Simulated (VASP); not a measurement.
# Ti (Fm-3m) in VASP: notebook

Ti is run at these levels: PBEsol; tasks: single point, relaxation of cell and atoms.

All numbers are computed with VASP 6.6.1; they aren't measurements. Logs are shortened: lines on timing, memory, paths and dates and some standing lists are left out, and cuts for length are marked.

**1. The cell of the first run**

Symmetry: Fm-3m, No. 225, cubic system. Conventional cell: a = 4.056 Å, b = 4.056 Å, c = 4.056 Å, α = 90.00°, β = 90.00°, γ = 90.00°. Ti (site symmetry m-3m) has 12 Ti at 2.87 Å within 3.8 Å.

**2. Single point, PBEsol**

Contents of INCAR:

```
PREC = Accurate
ENCUT = 520
EDIFF = 1E-6
ISMEAR = 0
SIGMA = 0.1
LREAL = F
LASPH = T
NELM = 100
ALGO = Normal
ISIF = 2
LWAVE = F
LCHARG = F
GGA = PS
NBANDS = 12
```

Contents of KPOINTS:

```
Automatic mesh
0
Gamma
  18 18 18
```

Contents of POSCAR:

```
Ti
1.0
    0.0000000000      2.0279278336      2.0279278336
    2.0279278336      0.0000000000      2.0279278336
    2.0279278336      2.0279278336      0.0000000000
Ti
1
Direct
    0.0000000000      0.0000000000      0.0000000000
```

Potentials or basis: VASP PAW PBE potentials, release 64 (Ti_sv).

Run with:

```bash
$ cat potpaw_PBE.64/Ti_sv/POTCAR > POTCAR
$ mpirun -np 1 vasp_std > vasp.out
```

OUTCAR:

```text
PREC = Accurate
   ENCUT = 520
   EDIFF = 1E-6
   ISMEAR = 0
   LREAL = F
   LASPH = T
   NELM = 100
   ISIF = 2
   GGA = PS

 ion  position               nearest neighbor table
   1  0.000  0.000  0.000-

  LATTYP: Found a face centered cubic cell.
 ALAT       =     4.0558556672

  Lattice vectors:

 A1 = (   0.0000000000,   2.0279278336,   2.0279278336)
 A2 = (   2.0279278336,   0.0000000000,   2.0279278336)
 A3 = (   2.0279278336,   2.0279278336,   0.0000000000)

Analysis of symmetry for initial positions (statically):
=====================================================================
 Subroutine PRICEL returns:
 Original cell was already a primitive cell.

 Routine SETGRP: Setting up the symmetry group for a
 face centered cubic supercell.

 Subroutine GETGRP returns: Found 48 space group operations
 (whereof 48 operations were pure point group operations)
 out of a pool of 48 trial point group operations.

The static configuration has the point symmetry O_h .

Analysis of symmetry for dynamics (positions and initial velocities):
=====================================================================
 Subroutine PRICEL returns:
 Original cell was already a primitive cell.

 Routine SETGRP: Setting up the symmetry group for a
 face centered cubic supercell.

 Subroutine GETGRP returns: Found 48 space group operations
 (whereof 48 operations were pure point group operations)
 out of a pool of 48 trial point group operations.

The dynamic configuration has the point symmetry O_h .

 Subroutine INISYM returns: Found 48 space group operations
 (whereof 48 operations are pure point group operations),
 and found     1 'primitive' translations

----------------------------------------------------------------------------------------

                                     Primitive cell

  volume of cell :      16.6797

  direct lattice vectors                    reciprocal lattice vectors
     0.000000000  2.027927834  2.027927834    -0.246557097  0.246557097  0.246557097
     2.027927834  0.000000000  2.027927834     0.246557097 -0.246557097  0.246557097
     2.027927834  2.027927834  0.000000000     0.246557097  0.246557097 -0.246557097

  length of vectors
     2.867923046  2.867923046  2.867923046     0.427049419  0.427049419  0.427049419

  position of ions in fractional coordinates (direct lattice)
     0.000000000  0.000000000  0.000000000

  ion indices of the primitive-cell ions
   primitive index   ion index
                 1           1

----------------------------------------------------------------------------------------
[... 76 lines left out ...]
   ISIF   =      2    stress and relaxation
   ISYM   =      2    0-nonsym 1-usesym 2-fastsym
   POTIM  = 0.5000    time-step for ionic-motion
   TEBEG  =    0.0;   TEEND  =   0.0 temperature during run
   PSTRESS=    0.0 pullay stress
   NELECT =      12.0000    total number of electrons
   NUPDOWN=      -1.0000    fix difference up-down
   EMIN   =  10.00;   EMAX   =-10.00  energy-range for DOS
   EFERMI =   0.00;   METHOD = LEGACY
   ISMEAR =     0;   SIGMA  =   0.10  broadening in eV -4-tet -1-fermi 0-gaus
   EFERMI_NEDOS =   21; number of points for ismear=-14 and -15
   IALGO  =     38    algorithm
   IMIX   =      4    mixing-type and parameters
     AMIX     =   0.40;   BMIX     =  1.00
     AMIX_MAG =   1.60;   BMIX_MAG =  1.00
  volume/ion in A,a.u.               =      16.68       112.56
  Fermi-wavevector in a.u.,A,eV,Ry     =   1.466919  2.772075 29.277709  2.151851
  Thomas-Fermi vector in A             =   2.582599
   LORBIT       =      0    0 simple, 1 ext, 2 COOP (PROOUT), +10 PAW based schemes
   GGA     = PS    functional components
   LHFCALC =     F    Hartree Fock is set to
   AEXX    =    0.0000 exact exchange contribution
   IVDW    =     0    specifies the selected vdW correction
   LEPSILON=     F    determine dielectric tensor
   LRPA    =     F    only Hartree local field effects (RPA)
 non-spin polarized calculation
 Gauss-broadening in eV      SIGMA  =   0.10
  energy-cutoff  :      520.00
  volume of cell :       16.68
 maximum number of plane-waves:       464
 NGX is ok and might be reduce to    24
   NGX = 11   NGY = 11   NGZ = 11

 number of electron      12.0000001 magnetization

 Free energy of the ion-electron system (eV)
  ---------------------------------------------------
  ext. energy  EPLUGINS =         0.00000000
  ---------------------------------------------------
  free energy    TOTEN  =        -8.28746820 eV

  energy without entropy =       -8.27896250  energy(sigma->0) =       -8.28321535

 E-fermi :   8.5304     XC(G=0): -11.8306

 val. band max:        8.5283615265   @ k =  -0.3333   0.3333   0.1111
 cond. band min:       8.5328863960   @ k =  -0.3333   0.0556   0.0000
 fundamental gap:      0.0045248696
 Fermi energy:         8.5304076542

 k-point     1 :       0.0000    0.0000    0.0000
  band No.  band energies     occupation
      1     -47.8818      2.00000
      2     -23.7851      2.00000
      3     -23.7851      2.00000
      4     -23.7851      2.00000
      5       2.3360      2.00000
      6       9.4294      0.00000
      7       9.4294      0.00000
      8       9.4294      0.00000
      9      11.1460      0.00000
     10      11.1460      0.00000
     11      24.0210      0.00000
     12      28.6523      0.00000
[... 331 lines left out ...]
 k-point    24 :      -0.2222    0.0556    0.0000
  band No.  band energies     occupation
      1     -47.8102      2.00000
      2     -24.1594      2.00000
      3     -23.8569      2.00000
      4     -23.8236      2.00000
      5       4.1469      2.00000
      6       8.5809      0.47539
      7       9.6685      0.00000
      8       9.7734      0.00000
      9      10.9397      0.00000
     10      11.4525      0.00000
     11      22.2041      0.00000
     12      24.8021      0.00000

 [... further k-points ...]
[... 5 lines left out ...]
  --------------------------------------------------------------------------------------
  -------------------------------------------------------------------------------------
  Total       -0.0286560     -0.0286560     -0.0286560      0.0000000      0.0000000      0.0000000
  in kB       -2.7525763     -2.7525763     -2.7525763      0.0000000      0.0000000      0.0000000
  external PRESSURE =      -2.7525763 kB  Pullay stress =       0.0000000 kB

 VOLUME and BASIS-vectors are now :
 -----------------------------------------------------------------------------
  energy-cutoff  :      520.00
  volume of cell :       16.68
      direct lattice vectors                 reciprocal lattice vectors
     0.000000000  2.027927834  2.027927834    -0.246557097  0.246557097  0.246557097
     2.027927834  0.000000000  2.027927834     0.246557097 -0.246557097  0.246557097
     2.027927834  2.027927834  0.000000000     0.246557097  0.246557097 -0.246557097

 POSITION                                       TOTAL-FORCE (eV/Angst)
 -----------------------------------------------------------------------------------
      0.00000      0.00000      0.00000        -0.000000      0.000000      0.000000
 -----------------------------------------------------------------------------------
    total drift:                               -0.000000     -0.000000     -0.000000

  FREE ENERGIE OF THE ION-ELECTRON SYSTEM (eV)
  ---------------------------------------------------
  free  energy   TOTEN  =        -8.2874682016 eV

  energy  without entropy=       -8.2789624995  energy(sigma->0) =       -8.28321535
```

OSZICAR:

```text
N       E                     dE             d eps       ncg     rms          rms(c)
DAV:   1     0.860533711096E+02    0.86053E+02   -0.65785E+03  4688   0.121E+03
DAV:   2    -0.511157816289E+01   -0.91165E+02   -0.88721E+02  4792   0.297E+02
DAV:   3    -0.928485964844E+01   -0.41733E+01   -0.41288E+01  6580   0.646E+01
DAV:   4    -0.937559917742E+01   -0.90740E-01   -0.90644E-01  5276   0.837E+00
DAV:   5    -0.937795564180E+01   -0.23565E-02   -0.23564E-02  5644   0.117E+00    0.906E+00
DAV:   6    -0.829765323492E+01    0.10803E+01   -0.21718E+00  5072   0.221E+01    0.234E+00
DAV:   7    -0.827776718396E+01    0.19886E-01   -0.11739E-01  5712   0.400E+00    0.132E+00
DAV:   8    -0.828727996264E+01   -0.95128E-02   -0.42536E-02  4836   0.271E+00    0.215E-01
DAV:   9    -0.828742990372E+01   -0.14994E-03   -0.49425E-03  5932   0.840E-01    0.910E-02
DAV:  10    -0.828748506056E+01   -0.55157E-04   -0.30267E-04  5048   0.209E-01    0.227E-02
DAV:  11    -0.828746917412E+01    0.15886E-04   -0.24927E-05  5564   0.609E-02    0.117E-02
DAV:  12    -0.828746820160E+01    0.97252E-06   -0.24419E-06  5020   0.216E-02
   1 F= -.82874682E+01 E0= -.82832154E+01  d E =-.850570E-02
```

Run time: 18 s. Hardware: 1 thread of AMD EPYC 9R45 (Zen 5), shared host; peak memory 0.13 GiB.

What came out:

```
Free energy            : -8.2875 eV
Pressure               : -0.3 GPa
Band gap on the k mesh : zero (band 6 reaches 9.43 eV, above the bottom of band 7 at 8.07 eV)
```

Caveat: the PAW data sets were made with another functional, which shifts forces and pressure a little.

**3. Relaxation of cell and atoms, PBEsol**

Contents of INCAR:

```
SYSTEM = Ti
PREC = Accurate
ENCUT = 600
EDIFF = 1E-7
ISMEAR = 0
SIGMA = 0.1
LREAL = .False.
LASPH = .True.
NELM = 80
ALGO = Normal
ISIF = 3
LWAVE = .False.
LCHARG = .False.
GGA = PS
IBRION = 2
NSW = 80
EDIFFG = -0.01
```

Contents of KPOINTS:

```
Automatic mesh
0
Gamma
  18 18 18
  0 0 0
```

POSCAR is that of step 2.

Potentials or basis: VASP PAW PBE potentials, release 64 (Ti_sv).

Run with:

```bash
$ cat potpaw_PBE.64/Ti_sv/POTCAR > POTCAR
$ mpirun -np 1 vasp_std > vasp.out
```

Run time: 46 s. Hardware: 1 thread of AMD EPYC 9R45 (Zen 5), shared host; peak memory 0.14 GiB.

The run converged. Its results:

- Free energy: -8.2873 eV
- Relaxed volume: 16.64 Å³/atom
- Relaxed cell: a = 2.865 Å, b = 2.865 Å, c = 2.865 Å, α = 60.00°, β = 60.00°, γ = 60.00°
- Space group after relaxing (to 0.05 Å): Fm-3m (No. 225)
- Energy gained by relaxing: 0.0 meV/atom
- Ionic steps: 3
- Pressure after relaxing: 0.0 GPa
- Band gap on the k mesh: zero (band 6 reaches 9.46 eV, above the bottom of band 7 at 8.10 eV)

Final structure:
```xyz
1
Lattice="0.0000 2.0262 2.0262 2.0262 0.0000 2.0262 2.0262 2.0262 0.0000" Properties=species:S:1:pos:R:3 pbc="T T T"
Ti    0.0000    0.0000    0.0000
```

Levels at points of the mesh, in eV from the Fermi level:
| k point | band 2 | band 3 | band 4 | band 5 | band 6 | band 7 | band 8 | band 9 | band 10 |
| --- | --- | --- | --- | --- | --- | --- | --- | --- | --- |
| (0.00, 0.00, 0.00) | -32.31 | -32.31 | -32.31 | -6.20 | 0.90 | 0.90 | 0.90 | 2.62 | 2.62 |
| (0.50, 0.00, 0.00) | -33.09 | -32.41 | -32.41 | -2.70 | 0.75 | 0.77 | 0.77 | 3.78 | 3.78 |
| (0.50, 0.50, 0.00) | -33.03 | -32.58 | -32.58 | -2.74 | -1.83 | 3.04 | 3.76 | 4.08 | 4.08 |

Caveat: the PAW data sets were made with another functional, which shifts forces and pressure a little.

[end of part 1 of 2]
